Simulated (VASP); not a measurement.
# RaTe (Fm-3m) in VASP: notebook, part 2 of 2

VASP 6.6.1.

**3. Single point, PBE (49.98 Å³/atom)**

This run uses another cell than the first one, of 49.98 Å³/atom.

INCAR

```
PREC = Accurate
ENCUT = 500
EDIFF = 1E-6
ISMEAR = 0
SIGMA = 0.05
LREAL = F
LASPH = T
NELM = 120
ALGO = Normal
ISIF = 2
LWAVE = F
LCHARG = T
GGA = PE
LELF = T
LVHAR = T
NBANDS = 15
GGA_COMPAT = F
```

KPOINTS

```
Automatic mesh
0
Gamma
  4 4 4
```

POSCAR

```
RaTe
1.0
    0.0000000000      3.6836536915      3.6836536915
    3.6836536915      0.0000000000      3.6836536915
    3.6836536915      3.6836536915      0.0000000000
Ra Te
1 1
Direct
    0.5000000000      0.5000000000      0.5000000000
    0.0000000000      0.0000000000      0.0000000000
```

Potentials or basis: VASP PAW PBE potentials, release 64 (Ra_sv, Te).

Run with:

```
cat potpaw_PBE.64/Ra_sv/POTCAR potpaw_PBE.64/Te/POTCAR > POTCAR
mpirun -np 1 vasp_std > vasp.out
```

OUTCAR:

```text
PREC = Accurate
   ENCUT = 500
   EDIFF = 1E-6
   ISMEAR = 0
   LREAL = F
   LASPH = T
   NELM = 120
   ISIF = 2
   GGA = PE

 ion  position               nearest neighbor table
   1  0.500  0.500  0.500-   2 3.68   2 3.68   2 3.68   2 3.68   2 3.68   2 3.68
   2  0.000  0.000  0.000-   1 3.68   1 3.68   1 3.68   1 3.68   1 3.68   1 3.68

  LATTYP: Found a face centered cubic cell.
 ALAT       =     7.3673073830

  Lattice vectors:

 A1 = (   0.0000000000,   3.6836536915,   3.6836536915)
 A2 = (   3.6836536915,   0.0000000000,   3.6836536915)
 A3 = (   3.6836536915,   3.6836536915,   0.0000000000)

Analysis of symmetry for initial positions (statically):
=====================================================================
 Subroutine PRICEL returns:
 Original cell was already a primitive cell.

 Routine SETGRP: Setting up the symmetry group for a
 face centered cubic supercell.

 Subroutine GETGRP returns: Found 48 space group operations
 (whereof 48 operations were pure point group operations)
 out of a pool of 48 trial point group operations.

The static configuration has the point symmetry O_h .

Analysis of symmetry for dynamics (positions and initial velocities):
=====================================================================
 Subroutine PRICEL returns:
 Original cell was already a primitive cell.

 Routine SETGRP: Setting up the symmetry group for a
 face centered cubic supercell.

 Subroutine GETGRP returns: Found 48 space group operations
 (whereof 48 operations were pure point group operations)
 out of a pool of 48 trial point group operations.

The dynamic configuration has the point symmetry O_h .

 Subroutine INISYM returns: Found 48 space group operations
 (whereof 48 operations are pure point group operations),
 and found     1 'primitive' translations

[... 103 lines left out ...]
   LHFCALC =     F    Hartree Fock is set to
   AEXX    =    0.0000 exact exchange contribution
   IVDW    =     0    specifies the selected vdW correction
   LEPSILON=     F    determine dielectric tensor
   LRPA    =     F    only Hartree local field effects (RPA)
 non-spin polarized calculation
 Gauss-broadening in eV      SIGMA  =   0.05
  energy-cutoff  :      500.00
  volume of cell :       99.97
 maximum number of plane-waves:      2637
 NGX is ok and might be reduce to    40
   NGX = 19   NGY = 19   NGZ = 19

 number of electron      15.9999999 magnetization

 Free energy of the ion-electron system (eV)
  ---------------------------------------------------
  ext. energy  EPLUGINS =         0.00000000
  ---------------------------------------------------
  free energy    TOTEN  =        -7.83785460 eV

  energy without entropy =       -7.83785460  energy(sigma->0) =       -7.83785460

 E-fermi :   2.5208     XC(G=0):  -7.9268

 val. band max:        2.2542655205   @ k =   0.0000   0.0000   0.0000
 cond. band min:       4.2112694899   @ k =   0.5000   0.5000   0.0000
 fundamental gap:      1.9570039693
 Fermi energy:         2.5208185985

 k-point     1 :       0.0000    0.0000    0.0000
  band No.  band energies     occupation
      1     -26.7668      2.00000
      2      -8.4402      2.00000
      3      -8.4402      2.00000
      4      -8.4402      2.00000
      5      -6.9580      2.00000
      6       2.2543      2.00000
      7       2.2543      2.00000
      8       2.2543      2.00000
      9       4.4299      0.00000
     10       5.5842      0.00000
     11       5.5842      0.00000
     12       5.5842      0.00000
     13       6.2731      0.00000
     14       6.2731      0.00000
[... 113 lines left out ...]
      2      -8.6281      2.00000
      3      -8.5846      2.00000
      4      -8.5846      2.00000
      5      -6.5658      2.00000
      6       1.1997      2.00000
      7       1.6485      2.00000
      8       1.6485      2.00000
      9       5.9227      0.00000
     10       5.9227      0.00000
     11       6.7710      0.00000
     12       7.6003      0.00000
     13       8.6209      0.00000
     14      10.0162      0.00000
     15      10.0174      0.00000

------------------------ aborting loop because EDIFF is reached ----------------------------------------

  FORCE on cell =-STRESS in cart. coord.  units (eV):
  Direction    XX          YY          ZZ          XY          YZ          ZX
  --------------------------------------------------------------------------------------
  -------------------------------------------------------------------------------------
  Total       -0.6155636     -0.6155636     -0.6155636     -0.0000000      0.0000000     -0.0000000
  in kB       -9.8654551     -9.8654551     -9.8654551     -0.0000000      0.0000000     -0.0000000
  external PRESSURE =      -9.8654551 kB  Pullay stress =       0.0000000 kB

 VOLUME and BASIS-vectors are now :
 -----------------------------------------------------------------------------
  energy-cutoff  :      500.00
  volume of cell :       99.97
      direct lattice vectors                 reciprocal lattice vectors
     0.000000000  3.683653691  3.683653691    -0.135734801  0.135734801  0.135734801
     3.683653691  0.000000000  3.683653691     0.135734801 -0.135734801  0.135734801
     3.683653691  3.683653691  0.000000000     0.135734801  0.135734801 -0.135734801

 POSITION                                       TOTAL-FORCE (eV/Angst)
 -----------------------------------------------------------------------------------
      3.68365      3.68365      3.68365         0.000000      0.000000      0.000000
      0.00000      0.00000      0.00000        -0.000000     -0.000000     -0.000000
 -----------------------------------------------------------------------------------
    total drift:                                0.000000     -0.000000      0.000000

  FREE ENERGIE OF THE ION-ELECTRON SYSTEM (eV)
  ---------------------------------------------------
  free  energy   TOTEN  =        -7.8378546027 eV

  energy  without entropy=       -7.8378546027  energy(sigma->0) =       -7.83785460
```

OSZICAR:

```text
N       E                     dE             d eps       ncg     rms          rms(c)
DAV:   1     0.876154957574E+02    0.87615E+02   -0.53729E+03   240   0.797E+02
DAV:   2    -0.229914894516E+00   -0.87845E+02   -0.81279E+02   323   0.180E+02
DAV:   3    -0.772480924004E+01   -0.74949E+01   -0.74644E+01   352   0.530E+01
DAV:   4    -0.806906868212E+01   -0.34426E+00   -0.34409E+00   397   0.114E+01
DAV:   5    -0.807129237042E+01   -0.22237E-02   -0.22236E-02   341   0.871E-01    0.873E+00
DAV:   6    -0.783613511273E+01    0.23516E+00   -0.28745E-01   303   0.261E+00    0.558E+00
DAV:   7    -0.783280326888E+01    0.33318E-02   -0.28979E-01   289   0.238E+00    0.193E+00
DAV:   8    -0.783804932381E+01   -0.52461E-02   -0.47810E-02   282   0.119E+00    0.361E-01
DAV:   9    -0.783782432213E+01    0.22500E-03   -0.20069E-03   324   0.284E-01    0.195E-01
DAV:  10    -0.783777983415E+01    0.44488E-04   -0.34390E-04   312   0.115E-01    0.220E-01
DAV:  11    -0.783784659552E+01   -0.66761E-04   -0.15793E-04   304   0.707E-02    0.633E-02
DAV:  12    -0.783785388664E+01   -0.72911E-05   -0.56838E-05   331   0.315E-02    0.456E-02
DAV:  13    -0.783785469717E+01   -0.81052E-06   -0.25451E-05   289   0.252E-02    0.390E-02
DAV:  14    -0.783785460266E+01    0.94509E-07   -0.11231E-06   274   0.611E-03
   1 F= -.78378546E+01 E0= -.78378546E+01  d E =-.600607E-15
```

It took 35 s on 1 thread of Intel Xeon Platinum 8259CL at 2.50GHz (Skylake/Cascade Lake), shared host; peak memory 0.24 GiB.

Results:

```yaml
Free_energy: -7.8379 eV
Pressure: -1.0 GPa
Band_gap_on_the_k_mesh: 1.96 eV (least direct gap 2.18 eV)
```

Levels at points of the mesh, in eV from the valence-band top:
```csv
k point,band 5,band 6,band 7,band 8,band 9,band 10,band 11,band 12
"(0.00, 0.00, 0.00)",-9.21,0.00,0.00,0.00,2.18,3.33,3.33,3.33
"(0.50, 0.00, 0.00)",-8.49,-1.92,-0.82,-0.82,4.12,4.94,5.35,5.35
"(0.50, 0.50, 0.00)",-9.04,-0.74,-0.23,-0.23,1.96,3.85,4.95,5.76
```

Caveat: spin-orbit coupling is left out, which moves the levels of the heavy elements.

**4. Single point, PBE (55.38 Å³/atom)**

This run uses another cell than the first one, of 55.38 Å³/atom.

INCAR

```
SYSTEM = RaTe
ALGO = Normal
EDIFF = 1E-6
ENCUT = 500
GGA = PE
GGA_COMPAT = .False.
ISIF = 2
ISMEAR = 0
LASPH = .True.
LCHARG = .True.
LELF = .True.
LREAL = .False.
LVHAR = .True.
LWAVE = .False.
NBANDS = 15
NELM = 120
PREC = Accurate
SIGMA = 0.05
```

KPOINTS

```
k-points
0
Gamma
  4 4 4
  0 0 0
```

POSCAR

```
RaTe
1.0
    0.0000000000      3.8117966519      3.8117966519
    3.8117966519      0.0000000000      3.8117966519
    3.8117966519      3.8117966519      0.0000000000
Ra Te
1 1
Direct
    0.5000000000      0.5000000000      0.5000000000
    0.0000000000      0.0000000000      0.0000000000
```

Run with:

```
cat potpaw_PBE.64/Ra_sv/POTCAR potpaw_PBE.64/Te/POTCAR > POTCAR
mpirun -np 1 vasp_std > vasp.out
```

It took 30 s on 1 thread of Intel Xeon Platinum 8259CL at 2.50GHz (Skylake/Cascade Lake), shared host; peak memory 0.24 GiB.

The run converged. Its results:

| Quantity | Value |
| --- | --- |
| Free energy | -7.7058 eV |
| Pressure | -2.8 GPa |
| Band gap on the k mesh | 1.85 eV |

Levels at points of the mesh, in eV from the valence-band top:
```csv
k point,band 5,band 6,band 7,band 8,band 9,band 10,band 11,band 12
"(0.00, 0.00, 0.00)",-9.05,0.00,0.00,0.00,1.85,3.32,3.32,3.32
"(0.50, 0.00, 0.00)",-8.60,-1.70,-0.68,-0.68,3.96,4.67,5.06,5.06
"(0.50, 0.50, 0.00)",-8.92,-0.74,-0.24,-0.24,2.09,3.46,4.72,5.28
```

Caveat: spin-orbit coupling is left out, which moves the levels of the heavy elements. A k mesh can miss the band edges.

**5. Single point, PBE (52.62 Å³/atom)**

This run uses another cell than the first one, of 52.62 Å³/atom.

INCAR

```
SYSTEM = RaTe
PREC = Accurate ; ENCUT = 500
EDIFF = 1E-6 ; ISMEAR = 0
SIGMA = 0.05 ; LREAL = .False.
LASPH = .True. ; NELM = 120
ALGO = Normal ; ISIF = 2
LWAVE = .False. ; LCHARG = .False.
GGA = PE ; NBANDS = 15
GGA_COMPAT = .False.
```

KPOINTS

```
regular mesh
0
Gamma
  4 4 4
  0 0 0
```

POSCAR

```
RaTe
1.0
    0.0000000000      3.7471774455      3.7471774455
    3.7471774455      0.0000000000      3.7471774455
    3.7471774455      3.7471774455      0.0000000000
Ra Te
1 1
Direct
    0.5000000000      0.5000000000      0.5000000000
    0.0000000000      0.0000000000      0.0000000000
```

Run with:

```
cat potpaw_PBE.64/Ra_sv/POTCAR potpaw_PBE.64/Te/POTCAR > POTCAR
mpirun -np 1 vasp_std > vasp.out
```

Run time: 22 s. Hardware: 1 thread of Intel Xeon Platinum 8259CL at 2.50GHz (Skylake/Cascade Lake), shared host; peak memory 0.24 GiB.

It converged, with:

* Free energy: -7.7885 eV
* Pressure: -2.0 GPa
* Band gap on the k mesh: 2.01 eV

Levels at points of the mesh, in eV from the valence-band top:
```csv
k point,band 4,band 5,band 6,band 7,band 8,band 9,band 10,band 11,band 12,band 13
"(0.00, 0.00, 0.00)",-10.84,-9.13,0.00,0.00,0.00,2.01,3.33,3.33,3.33,3.96
"(0.50, 0.00, 0.00)",-10.85,-8.55,-1.81,-0.75,-0.75,4.04,4.80,5.21,5.21,6.25
"(0.50, 0.50, 0.00)",-10.90,-8.98,-0.74,-0.24,-0.24,2.03,3.65,4.84,5.51,6.13
```

Caveat: spin-orbit coupling is left out, which moves the levels of the heavy elements.

**6. Overview**

| cell | gap on the mesh (eV) | pressure (GPa) |
| --- | --- | --- |
| a = 5.140 Å, angles 60.0°, 2 atoms | 1.89 | 0.0 |
| a = 5.209 Å, angles 60.0°, 2 atoms | 1.96 | -1.0 |
| a = 5.391 Å, angles 60.0°, 2 atoms | 1.85 | -2.8 |
| a = 5.299 Å, angles 60.0°, 2 atoms | 2.01 | -2.0 |

Alike in all rows: task single point; level PBE; potentials or basis VASP PAW PBE potentials, release 64 (Ra_sv, Te); no spin polarisation; k mesh 4 × 4 × 4; cutoff (eV) 500; smearing gaussian 0.05 eV.

Caveats: spin-orbit coupling is left out, which moves the levels of the heavy elements.

Absolute energies hang on the potentials; compare differences alone.
